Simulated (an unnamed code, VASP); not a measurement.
# One calculation of CoSn, two programs

```
Co Sn
1.0
     5.21972    0.00000    0.00000
    -2.60986    4.52041    0.00000
     0.00000    0.00000    4.16847
Co Sn
3 3
Direct
  0.00000 0.50000 0.00000
  0.50000 0.50000 0.00000
  0.50000 0.00000 0.00000
  0.66667 0.33333 0.50000
  0.33333 0.66667 0.50000
  0.00000 0.00000 0.00000
```

Alike in both runs: functional PBEsol; k mesh 9 × 9 × 8; occupations gaussian, width 0.1 eV; no spin polarisation.

The unnamed code relaxed the structure, and its values are those at the end. VASP's run is a single point on that final structure, the one shown.

```csv
,VASP,unnamed code
version,VASP 6.6.1,unnamed code
potentials or method,"VASP PAW PBE potentials, release 64 (Co, Sn_d)","scalar-relativistic, plane waves, PAW"
plane-wave cutoff (eV),600,420
valence electrons in the cell,69,93
```

```tsv
	VASP	unnamed code	unnamed code less VASP
gap on the k mesh at the Fermi level (eV)	none	none	-
pressure (GPa)	0.0	0.0	+0.01
```

VASP's potentials were made for PBE, not for PBEsol. A gap of «none» marks a metal or a gap that the smearing closes. VASP's potentials hold 69 valence electrons a cell and the unnamed code's 93, so a difference there can come from the potentials and not from the codes.

Run times:

- unnamed code: 68 s of wall time on 2 threads of an Intel Xeon at 2.7 GHz, started by `dft run input.yaml --threads 2 --pin off --max-ram 5120MiB --backend cpu --events-out ev --progress --plain --runs-dir out`.

Each run was timed once on a shared host, so it is rough. The unnamed code's time covers its whole relaxation, of 4 steps. The unnamed code was a development build. These times show the scale of the cost.
